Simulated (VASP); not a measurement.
Input of a VASP 6.6.1 run:

INCAR

```
SYSTEM = ScHO2
PREC = Accurate
ENCUT = 520
EDIFF = 1E-6
ISMEAR = 0
SIGMA = 0.05
LREAL = .False.
LASPH = .True.
NELM = 100
ALGO = Normal
ISIF = 2
LWAVE = .False.
LCHARG = .False.
GGA = PS
NBANDS = 20
```

Contents of KPOINTS:

```
Automatic mesh
0
Gamma
  9 9 9
  0 0 0
```

The input POSCAR:

```
ScHO2
1.0
    1.6165890435      0.9333381194      4.5309241552
   -1.6165890435      0.9333381194      4.5309241552
    0.0000000000     -1.8666762389      4.5309241552
Sc H O
1 1 2
Direct
   -0.0972429135      0.0098993943      0.0491162007
    0.5000000000      0.5000000000      0.5000000000
    0.5897010000      0.5897010000      0.5897010000
    0.4102990000      0.4102990000      0.4102990000
```

Potentials or basis: VASP PAW PBE potentials, release 64 (Sc_sv, H, O).

The run is started by

```console
$ cat potpaw_PBE.64/Sc_sv/POTCAR potpaw_PBE.64/H/POTCAR potpaw_PBE.64/O/POTCAR > POTCAR
$ mpirun -np 1 vasp_std > vasp.out
```

**Question.** Predict the pressure.

**Answer.** 0.7 GPa.

**Question.** Predict the largest force.

**Answer.** 3.257 eV/Å.

**Question.** Estimate the band gap on the k mesh.

**Answer.** 4.03 eV (least direct gap 4.54 eV).

Stress tensor (GPa, compression positive):
```
-2.15 -3.09  0.34
-3.09  7.17  3.74
 0.34  3.74 -3.04
```

Caveat: the cell differs from its parent crystal (all Sc atoms moved -0.300 Å, as atom 1 along Cartesian [1 1 1]); the stress differs along the axes, from -3 to 7 GPa; the PAW data sets were made with another functional, which shifts forces and pressure a little. A k mesh can miss the band edges.

Cost: the PBEsol single point behind this (4 atoms in its input) took 4.8 min (wall time) on one MPI rank of AMD EPYC 9R45 (Zen 5). The host was shared with other jobs, which can slow a run.
